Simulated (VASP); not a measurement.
# Ni (Fm-3m) in VASP: a series of runs, part 2 of 2

VASP 6.6.1. Earlier steps stand in the parts before.

## 3. Relaxation of cell and atoms, PBEsol, collinear spin, ferromagnetic start

This run uses another cell than the first one, of 10.94 Å³/atom.

INCAR

```
SYSTEM = Ni
PREC     = Accurate       ! precision mode
ENCUT    = 600            ! plane-wave cutoff, eV
EDIFF    = 1E-6           ! SCF threshold, eV
ISMEAR   = -1             ! smearing method
SIGMA    = 0.05           ! smearing width, eV
LREAL    = .FALSE.        ! projectors in reciprocal space
LASPH    = .TRUE.         ! aspherical terms in the spheres
NELM     = 150            ! most SCF steps
ALGO     = Normal         ! electronic algorithm
ISIF     = 3              ! what is computed and relaxed
LWAVE    = .FALSE.        ! write WAVECAR
LCHARG   = .FALSE.        ! write CHGCAR
ISPIN    = 2              ! spin polarisation
MAGMOM   = 1              ! initial moments
LORBIT   = 11             ! projections on sites
LMAXMIX  = 4              ! l up to which the mixer works
GGA      = PS             ! functional
IBRION   = 2              ! ionic algorithm
NSW      = 60             ! ionic steps
EDIFFG   = -0.005         ! ionic threshold
```

KPOINTS

```
regular mesh
0
G
  20 20 20
  0 0 0
```

POSCAR

```
Ni
1.0
    0.0000000000      1.7619589070      1.7619589070
    1.7619589070      0.0000000000      1.7619589070
    1.7619589070      1.7619589070      0.0000000000
Ni
1
Direct
    0.0000000000      0.0000000000      0.0000000000
```

Potentials or basis: VASP PAW PBE potentials, release 64 (Ni).

The run is started by

```
$ cat potpaw_PBE.64/Ni/POTCAR > POTCAR
$ mpirun -np 1 vasp_std > vasp.out
```

OUTCAR:

```text
SYSTEM = Ni
   PREC = Accurate
   ENCUT = 600
   EDIFF = 1E-6
   ISMEAR = -1
   LREAL = .FALSE.
   LASPH = .TRUE.
   NELM = 150
   ISIF = 3
   ISPIN = 2
   LORBIT = 11
   GGA = PS
   IBRION = 2
   NSW = 60
   EDIFFG = -0.005

 ion  position               nearest neighbor table
   1  0.000  0.000  0.000-

  LATTYP: Found a face centered cubic cell.
 ALAT       =     3.5239178140

  Lattice vectors:

 A1 = (   0.0000000000,   1.7619589070,   1.7619589070)
 A2 = (   1.7619589070,   0.0000000000,   1.7619589070)
 A3 = (   1.7619589070,   1.7619589070,   0.0000000000)

Analysis of symmetry for initial positions (statically):
=====================================================================
 Subroutine PRICEL returns:
[... 239 lines left out ...]
      9      39.8854      0.00000
     10      39.8854      0.00000
[... 719 lines left out ...]
--------------------------------------- Ionic step        5  -------------------------------------------

 number of electron       9.9999995 magnetization       0.6211399

 Free energy of the ion-electron system (eV)
  ---------------------------------------------------
  ext. energy  EPLUGINS =         0.00000000
  ---------------------------------------------------
  free energy    TOTEN  =        -6.14283618 eV

  energy without entropy =       -6.12912015  energy(sigma->0) =       -6.13597817

 E-fermi :   9.8643     XC(G=0): -13.7164

 val. band max:        9.8585806833   @ k =   0.3500   0.1500   0.0500
 cond. band min:       9.8664183586   @ k =  -0.4000   0.2500   0.0000
 fundamental gap:      0.0078376753
 Fermi energy:         9.8643235127

 spin component 1

 k-point     1 :       0.0000    0.0000    0.0000
  band No.  band energies     occupation
      1       0.4746      1.00000
      2       7.3190      1.00000
      3       7.3190      1.00000
      4       7.3190      1.00000
      5       8.5675      1.00000
      6       8.5675      1.00000
      7      33.9623      0.00000
      8      38.1705      0.00000
      9      38.1705      0.00000
     10      38.1705      0.00000
[... 643 lines left out ...]
  FREE ENERGIE OF THE ION-ELECTRON SYSTEM (eV)
  ---------------------------------------------------
  free  energy   TOTEN  =        -6.1428361847 eV

  energy  without entropy=       -6.1291201473  energy(sigma->0) =       -6.13597817

 reached required accuracy - stopping structural energy minimisation

 total charge

# of ion       s       p       d       tot
------------------------------------------
    1        0.521   0.546   8.334   9.401

 magnetization (x)

# of ion       s       p       d       tot
------------------------------------------
    1       -0.006  -0.024   0.657   0.627
```

OSZICAR:

```text
N       E                     dE             d eps       ncg     rms          rms(c)
DAV:   1     0.284963719678E+02    0.28496E+02   -0.52212E+03 10368   0.142E+03
DAV:   2    -0.654544880000E+01   -0.35042E+02   -0.33475E+02 10386   0.181E+02
[... 41 lines left out ...]
       N       E                     dE             d eps       ncg     rms          rms(c)
DAV:   1    -0.614295087656E+01   -0.11544E-03   -0.17082E-03 11016   0.672E-01    0.899E-02
DAV:   2    -0.614287193209E+01    0.78944E-04   -0.15990E-03 11276   0.574E-01    0.471E-02
DAV:   3    -0.614283893731E+01    0.32995E-04   -0.23514E-04 11050   0.233E-01    0.144E-02
DAV:   4    -0.614283658670E+01    0.23506E-05   -0.13769E-06  8704   0.102E-02    0.814E-03
DAV:   5    -0.614283618465E+01    0.40205E-06   -0.66104E-07  5242   0.585E-03
   5 F= -.61428362E+01 E0= -.61359782E+01  d E =-.140676E-05  mag=     0.6212
```

Wall time 5 min (1 thread of Oxide Virtual Turin-like, shared host); peak memory 0.15 GiB.

What came out:

| Property | Result |
| --- | --- |
| Free energy | -6.1428 eV |
| Relaxed volume | 10.38 Å³/atom |
| Relaxed cell | a = 2.449 Å, b = 2.449 Å, c = 2.449 Å, α = 60.00°, β = 60.00°, γ = 60.00° |
| Space group after relaxing (to 0.1 Å) | Fm-3m (No. 225) |
| Energy gained by relaxing | 19.5 meV/atom |
| Ionic steps | 5 |
| Pressure after relaxing | 0.0 GPa |
| Net moment | 0.62 μB per cell |
| Site moments | Ni +0.63 μB |
| Valence electrons inside the program's atomic spheres | Ni 9.40 |

The path:
| step | energy change (eV) | largest force (eV/Å) | pressure (GPa) | volume (Å³) |
| --- | --- | --- | --- | --- |
| 1 | 0.0000 | 0.0000 | -10.60 | 10.94 |
| 2 | 0.0031 | 0.0000 | 14.07 | 9.83 |
| 3 | -0.0195 | 0.0000 | -0.16 | 10.38 |
| 4 | -0.0195 | 0.0000 | 0.09 | 10.37 |
| 5 | -0.0195 | 0.0000 | -0.02 | 10.38 |

Final structure:
```
Ni
1.0
     0.00000    1.73141    1.73141
     1.73141    0.00000    1.73141
     1.73141    1.73141    0.00000
Ni
1
Direct
  0.00000 0.00000 0.00000
```

Levels at points of the mesh, in eV from the Fermi level:
Spin up:
| k point | band 3 | band 4 | band 5 | band 6 | band 7 | band 8 |
| --- | --- | --- | --- | --- | --- | --- |
| (0.00, 0.00, 0.00) | -2.55 | -2.55 | -1.30 | -1.30 | 24.10 | 28.31 |
| (0.50, 0.00, 0.00) | -2.54 | -0.58 | -0.58 | -0.43 | 5.99 | 22.57 |
| (0.50, 0.50, 0.00) | -0.53 | -0.43 | -0.43 | 2.42 | 9.62 | 15.21 |
Spin down:
| k point | band 2 | band 3 | band 4 | band 5 | band 6 | band 7 | band 8 | band 9 |
| --- | --- | --- | --- | --- | --- | --- | --- | --- |
| (0.00, 0.00, 0.00) | -1.83 | -1.83 | -1.83 | -0.69 | -0.69 | 23.99 | 28.31 | 28.31 |
| (0.50, 0.00, 0.00) | -1.93 | -1.93 | -0.46 | 0.16 | 0.16 | 6.41 | 22.47 | 25.53 |
| (0.50, 0.50, 0.00) | -3.86 | 0.10 | 0.40 | 0.40 | 2.42 | 9.89 | 15.24 | 15.24 |

Caveat: the PAW data sets were made with another functional, which shifts forces and pressure a little.
